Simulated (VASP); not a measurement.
# InGaP2 (P-4m2) in VASP: notebook, part 3 of 3

VASP 6.6.1. Earlier steps stand in the parts before.

**4. Single point, PBE (volume changed by -3%)**

INCAR

```
SYSTEM = InGaP2
ALGO     = Normal         ! electronic algorithm
EDIFF    = 1E-6           ! SCF threshold, eV
ENCUT    = 500            ! plane-wave cutoff, eV
GGA      = PE             ! functional
GGA_COMPAT= .False.      
ISIF     = 2              ! what is computed and relaxed
ISMEAR   = 0              ! smearing method
LASPH    = .True.         ! aspherical terms in the spheres
LCHARG   = .True.         ! write CHGCAR
LELF     = .True.         ! ELF
LREAL    = .False.        ! projectors in reciprocal space
LVHAR    = .True.       
LWAVE    = .False.        ! write WAVECAR
NBANDS   = 26             ! bands
NELM     = 120            ! most SCF steps
PREC     = Accurate       ! precision mode
SIGMA    = 0.01           ! smearing width, eV
```

KPOINTS

```
k-points
0
Gamma
  6 6 4
  0 0 0
```

POSCAR

```
InGaP2
1.0
    4.0032359279      0.0000000000      0.0000000000
    0.0000000000      4.0032359279      0.0000000000
    0.0000000000      0.0000000000      5.7014578378
Ga P In
1 2 1
Direct
    0.0000000000      0.0000000000      0.0000000000
    0.0000000000      0.5000000000      0.2291933904
    0.5000000000      0.0000000000      0.7708066096
    0.5000000000      0.5000000000      0.5000000000
```

Potentials or basis: VASP PAW PBE potentials, release 64 (Ga_d, P, In_d).

Command:

```
cat potpaw_PBE.64/Ga_d/POTCAR potpaw_PBE.64/P/POTCAR potpaw_PBE.64/In_d/POTCAR > POTCAR
mpirun -np 1 vasp_std > vasp.out
```

OUTCAR:

```text
SYSTEM = InGaP2
   EDIFF = 1E-6
   ENCUT = 500
   GGA = PE
   ISIF = 2
   ISMEAR = 0
   LASPH = .True.
   LREAL = .False.
   NELM = 120
   PREC = Accurate

 ion  position               nearest neighbor table
   1  0.000  0.000  0.000-   2 2.39   3 2.39   2 2.39   3 2.39
   2  0.000  0.500  0.229-   1 2.39   1 2.39   4 2.53   4 2.53
   3  0.500  0.000  0.771-   1 2.39   1 2.39   4 2.53   4 2.53
   4  0.500  0.500  0.500-   2 2.53   3 2.53   3 2.53   2 2.53

  LATTYP: Found a simple tetragonal cell.
 ALAT       =     4.0032359279
 C/A-ratio  =     1.4242122974

  Lattice vectors:

 A1 = (   4.0032359279,   0.0000000000,   0.0000000000)
 A2 = (   0.0000000000,   4.0032359279,   0.0000000000)
 A3 = (   0.0000000000,   0.0000000000,   5.7014578378)

Analysis of symmetry for initial positions (statically):
=====================================================================
 Subroutine PRICEL returns:
 Original cell was already a primitive cell.

 Routine SETGRP: Setting up the symmetry group for a
 simple tetragonal supercell.

 Subroutine GETGRP returns: Found  8 space group operations
 (whereof  8 operations were pure point group operations)
 out of a pool of 16 trial point group operations.

The static configuration has the point symmetry D_2d.

Analysis of symmetry for dynamics (positions and initial velocities):
=====================================================================
 Subroutine PRICEL returns:
 Original cell was already a primitive cell.

 Routine SETGRP: Setting up the symmetry group for a
 simple tetragonal supercell.

 Subroutine GETGRP returns: Found  8 space group operations
 (whereof  8 operations were pure point group operations)
 out of a pool of 16 trial point group operations.
[... 119 lines left out ...]
   EFERMI =   0.00;   METHOD = LEGACY
   ISMEAR =     0;   SIGMA  =   0.01  broadening in eV -4-tet -1-fermi 0-gaus
   EFERMI_NEDOS =   21; number of points for ismear=-14 and -15
   IALGO  =     38    algorithm
   IMIX   =      4    mixing-type and parameters
     AMIX     =   0.40;   BMIX     =  1.00
     AMIX_MAG =   1.60;   BMIX_MAG =  1.00
  volume/ion in A,a.u.               =      22.84       154.15
  Fermi-wavevector in a.u.,A,eV,Ry     =   1.200161  2.267976 19.597652  1.440387
  Thomas-Fermi vector in A             =   2.336005
   LORBIT       =      0    0 simple, 1 ext, 2 COOP (PROOUT), +10 PAW based schemes
   GGA     = PE    functional components
   LHFCALC =     F    Hartree Fock is set to
   AEXX    =    0.0000 exact exchange contribution
   IVDW    =     0    specifies the selected vdW correction
   LEPSILON=     F    determine dielectric tensor
   LRPA    =     F    only Hartree local field effects (RPA)
 non-spin polarized calculation
 Gauss-broadening in eV      SIGMA  =   0.01
  energy-cutoff  :      500.00
  volume of cell :       91.37
 maximum number of plane-waves:      2348
 NGX is ok and might be reduce to    30
   NGX = 15   NGY = 15   NGZ = 21

 number of electron      36.0000001 magnetization

 Free energy of the ion-electron system (eV)
  ---------------------------------------------------
  ext. energy  EPLUGINS =         0.00000000
  ---------------------------------------------------
  free energy    TOTEN  =       -17.40652523 eV

  energy without entropy =      -17.40652523  energy(sigma->0) =      -17.40652523

 E-fermi :   5.0627     XC(G=0):  -9.5120

 val. band max:        4.9453534762   @ k =   0.0000   0.0000   0.0000
 cond. band min:       5.8825361755   @ k =   0.0000   0.0000   0.0000
 fundamental gap:      0.9371826993
 Fermi energy:         5.0626787765

 k-point     1 :       0.0000    0.0000    0.0000
  band No.  band energies     occupation
      1      -9.7517      2.00000
      2      -9.6744      2.00000
      3      -9.6744      2.00000
      4      -9.6343      2.00000
      5      -9.5885      2.00000
      6      -9.3649      2.00000
[... 685 lines left out ...]
     25      12.4071      0.00000
     26      12.7204      0.00000

 [... further k-points ...]

------------------------ aborting loop because EDIFF is reached ----------------------------------------

  FORCE on cell =-STRESS in cart. coord.  units (eV):
  Direction    XX          YY          ZZ          XY          YZ          ZX
  --------------------------------------------------------------------------------------
  -------------------------------------------------------------------------------------
  Total        1.2239688      1.2239688      1.2434317      0.0000000      0.0000000      0.0000000
  in kB       21.4621218     21.4621218     21.8034002      0.0000000      0.0000000      0.0000000
  external PRESSURE =      21.5758813 kB  Pullay stress =       0.0000000 kB

 VOLUME and BASIS-vectors are now :
 -----------------------------------------------------------------------------
  energy-cutoff  :      500.00
  volume of cell :       91.37
      direct lattice vectors                 reciprocal lattice vectors
     4.003235928  0.000000000  0.000000000     0.249797918  0.000000000  0.000000000
     0.000000000  4.003235928  0.000000000     0.000000000  0.249797918  0.000000000
     0.000000000  0.000000000  5.701457838     0.000000000  0.000000000  0.175393738

 POSITION                                       TOTAL-FORCE (eV/Angst)
 -----------------------------------------------------------------------------------
      0.00000      0.00000      0.00000         0.000000     -0.000000      0.000000
      0.00000      2.00162      1.30674         0.000000     -0.000000     -0.029807
      2.00162      0.00000      4.39472         0.000000     -0.000000      0.029807
      2.00162      2.00162      2.85073         0.000000      0.000000      0.000000
 -----------------------------------------------------------------------------------
    total drift:                                0.000000      0.000000      0.000000

  FREE ENERGIE OF THE ION-ELECTRON SYSTEM (eV)
  ---------------------------------------------------
  free  energy   TOTEN  =       -17.4065252306 eV

  energy  without entropy=      -17.4065252306  energy(sigma->0) =      -17.40652523
```

stdout:

```text
POSCAR found type information on POSCAR GaP In
 POSCAR found :  3 types and       4 ions
 scaLAPACK will be used
 LDA part: xc-table for (Slater+PW92), standard interpolation
 POSCAR, INCAR and KPOINTS ok, starting setup
 FFT: planning ... GRIDC
 FFT: planning ... GRID_SOFT
 FFT: planning ... GRID
 WAVECAR not read
 entering main loop
```

It took 35 s on 1 thread of Intel Xeon 6975P-C (Granite Rapids), shared host; peak memory 0.22 GiB.

Results:

```yaml
Free_energy: -17.4065 eV
Pressure: 2.2 GPa
Largest_force: 0.030 eV/Å
Band_gap_on_the_k_mesh: 0.94 eV, direct
```

Forces in eV/Å, atoms in the order of the input:
```
Ga   0.000  0.000  0.000
P    0.000  0.000 -0.030
P    0.000  0.000  0.030
In   0.000  0.000  0.000
```

Levels at points of the mesh, in eV from the valence-band top:
| k point | band 14 | band 15 | band 16 | band 17 | band 18 | band 19 | band 20 | band 21 | band 22 | band 23 |
| --- | --- | --- | --- | --- | --- | --- | --- | --- | --- | --- |
| (0.00, 0.00, 0.00) | -2.56 | -2.56 | -0.18 | 0.00 | 0.00 | 0.94 | 1.75 | 2.08 | 3.97 | 3.97 |
| (0.50, 0.00, 0.00) | -4.83 | -3.26 | -2.99 | -1.47 | -0.83 | 2.45 | 3.60 | 4.92 | 5.25 | 5.39 |
| (0.50, 0.50, 0.00) | -5.75 | -2.69 | -2.51 | -2.51 | -2.32 | 1.67 | 1.67 | 1.83 | 2.18 | 9.74 |
| (0.00, 0.00, 0.50) | -3.58 | -1.92 | -1.92 | -1.21 | -1.21 | 2.11 | 2.18 | 3.31 | 3.70 | 6.27 |
| (0.50, 0.00, 0.50) | -6.01 | -1.44 | -1.10 | -1.07 | -0.73 | 1.19 | 1.71 | 4.35 | 4.71 | 4.81 |
| (0.50, 0.50, 0.50) | -5.46 | -3.31 | -3.21 | -3.16 | -3.16 | 4.42 | 4.44 | 4.44 | 4.55 | 5.64 |

Caveat: the cell differs from its parent crystal (volume changed by -3%); spin-orbit coupling is left out, which moves the levels of the heavy elements. A k mesh can miss the band edges.

**5. Single point, PBE**

This run uses another cell than the first one, of 23.55 Å³/atom, 1.064 times its volume.

INCAR

```
ALGO = Normal
EDIFF = 1E-6
ENCUT = 500
GGA = PE
GGA_COMPAT = False
ISIF = 2
ISMEAR = 0
LASPH = True
LCHARG = True
LELF = True
LREAL = False
LVHAR = True
LWAVE = False
NBANDS = 26
NELM = 120
PREC = Accurate
SIGMA = 0.01
```

KPOINTS

```
k-points
0
Gamma
  6 6 4
```

POSCAR

```
InGaP2
1.0
    4.0440880956      0.0000000000      0.0000000000
    0.0000000000      4.0440880956      0.0000000000
    0.0000000000      0.0000000000      5.7596399975
Ga P In
1 2 1
Direct
    0.0000000000      0.0000000000      0.0000000000
    0.0000000000      0.5000000000      0.2291933904
    0.5000000000      0.0000000000      0.7708066096
    0.5000000000      0.5000000000      0.5000000000
```

Command:

```
cat potpaw_PBE.64/Ga_d/POTCAR potpaw_PBE.64/P/POTCAR potpaw_PBE.64/In_d/POTCAR > POTCAR
mpirun -np 1 vasp_std > vasp.out
```

It took 35 s on 1 thread of Intel Xeon 6975P-C (Granite Rapids), shared host; peak memory 0.23 GiB.

The run converged. Its results:

```
Free energy            : -17.4255 eV
Pressure               : 0.0 GPa
Band gap on the k mesh : 0.75 eV, direct
```

Forces on the atoms (eV/Å):
```
Ga   0.000  0.000  0.000
P    0.000  0.000  0.002
P    0.000  0.000 -0.002
In   0.000  0.000  0.000
```

Levels at points of the mesh, in eV from the valence-band top:
| k point | band 14 | band 15 | band 16 | band 17 | band 18 | band 19 | band 20 | band 21 | band 22 | band 23 |
| --- | --- | --- | --- | --- | --- | --- | --- | --- | --- | --- |
| (0.00, 0.00, 0.00) | -2.46 | -2.46 | -0.17 | 0.00 | 0.00 | 0.75 | 1.80 | 2.07 | 3.98 | 3.98 |
| (0.50, 0.00, 0.00) | -4.74 | -3.13 | -2.86 | -1.42 | -0.79 | 2.40 | 3.51 | 4.88 | 5.19 | 5.36 |
| (0.50, 0.50, 0.00) | -5.62 | -2.58 | -2.41 | -2.41 | -2.22 | 1.72 | 1.72 | 1.83 | 2.19 | 9.51 |
| (0.00, 0.00, 0.50) | -3.55 | -1.85 | -1.85 | -1.15 | -1.15 | 2.11 | 2.22 | 3.26 | 3.59 | 6.20 |
| (0.50, 0.00, 0.50) | -5.84 | -1.38 | -1.06 | -1.02 | -0.70 | 1.12 | 1.63 | 4.36 | 4.71 | 4.81 |
| (0.50, 0.50, 0.50) | -5.35 | -3.18 | -3.08 | -3.02 | -3.02 | 4.32 | 4.41 | 4.44 | 4.44 | 5.56 |

Caveat: spin-orbit coupling is left out, which moves the levels of the heavy elements. As with any semilocal functional, this PBE gap is likely too small.

**6. Single point, PBE (volume changed by +3%)**

INCAR

```
PREC = Accurate
ENCUT = 500
EDIFF = 1E-6
ISMEAR = 0
SIGMA = 0.01
LREAL = F
LASPH = T
NELM = 120
ALGO = Normal
ISIF = 2
LWAVE = F
LCHARG = T
GGA = PE
LELF = T
LVHAR = T
NBANDS = 26
GGA_COMPAT = F
```

KPOINTS

```
regular mesh
0
Gamma
  6 6 4
```

POSCAR

```
InGaP2
1.0
    4.0841311760      0.0000000000      0.0000000000
    0.0000000000      4.0841311760      0.0000000000
    0.0000000000      0.0000000000      5.8166698450
Ga P In
1 2 1
Direct
    0.0000000000      0.0000000000      0.0000000000
    0.0000000000      0.5000000000      0.2291933904
    0.5000000000      0.0000000000      0.7708066096
    0.5000000000      0.5000000000      0.5000000000
```

Potentials or basis: VASP PAW PBE potentials, release 64 (Ga_d, P, In_d).

Command:

```
cat potpaw_PBE.64/Ga_d/POTCAR potpaw_PBE.64/P/POTCAR potpaw_PBE.64/In_d/POTCAR > POTCAR
mpirun -np 1 vasp_std > vasp.out
```

Run time: 36 s. Hardware: 1 thread of Intel Xeon 6975P-C (Granite Rapids), shared host; peak memory 0.23 GiB.

It converged, with:

* Free energy: -17.4089 eV
* Pressure: -1.9 GPa
* Largest force: 0.030 eV/Å
* Band gap on the k mesh: 0.57 eV, direct

Forces on the atoms (eV/Å):
```
Ga   0.000  0.000  0.000
P    0.000  0.000  0.030
P    0.000  0.000 -0.030
In   0.000  0.000  0.000
```

Levels at points of the mesh, in eV from the valence-band top:
| k point | band 14 | band 15 | band 16 | band 17 | band 18 | band 19 | band 20 | band 21 | band 22 | band 23 |
| --- | --- | --- | --- | --- | --- | --- | --- | --- | --- | --- |
| (0.00, 0.00, 0.00) | -2.36 | -2.36 | -0.16 | 0.00 | 0.00 | 0.57 | 1.85 | 2.07 | 3.97 | 3.97 |
| (0.50, 0.00, 0.00) | -4.66 | -3.01 | -2.74 | -1.36 | -0.75 | 2.34 | 3.41 | 4.84 | 5.12 | 5.34 |
| (0.50, 0.50, 0.00) | -5.49 | -2.48 | -2.32 | -2.32 | -2.13 | 1.78 | 1.78 | 1.83 | 2.20 | 9.28 |
| (0.00, 0.00, 0.50) | -3.53 | -1.77 | -1.77 | -1.10 | -1.10 | 2.09 | 2.25 | 3.21 | 3.48 | 6.12 |
| (0.50, 0.00, 0.50) | -5.69 | -1.33 | -1.01 | -0.98 | -0.66 | 1.05 | 1.54 | 4.37 | 4.70 | 4.80 |
| (0.50, 0.50, 0.50) | -5.24 | -3.05 | -2.96 | -2.89 | -2.89 | 4.21 | 4.27 | 4.43 | 4.43 | 5.48 |

Caveat: the cell differs from its parent crystal (volume changed by +3%); spin-orbit coupling is left out, which moves the levels of the heavy elements. A k mesh can miss the band edges.

**7. Summary**

```csv
cell,gap on the mesh (eV),pressure (GPa),largest force (eV/Å)
"a = 3.962, b = 3.962, c = 5.642 Å, 4 atoms",1.12,4.7,0.07
"a = 4.004, b = 4.004, c = 5.713 Å, 4 atoms",0.92,2.0,0.01
"a = 4.003, b = 4.003, c = 5.701 Å, 4 atoms",0.94,2.2,0.03
"a = 4.044, b = 4.044, c = 5.760 Å, 4 atoms",0.75,0.0,-
"a = 4.084, b = 4.084, c = 5.817 Å, 4 atoms",0.57,-1.9,0.03
```

Alike in all rows: task single point; level PBE; potentials or basis VASP PAW PBE potentials, release 64 (Ga_d, P, In_d); no spin polarisation; k mesh 6 × 6 × 4; cutoff (eV) 500; smearing gaussian 0.01 eV.

Caveats: spin-orbit coupling is left out, which moves the levels of the heavy elements.

Total energies depend on the potentials used, so only differences within one code and one set of settings carry meaning.
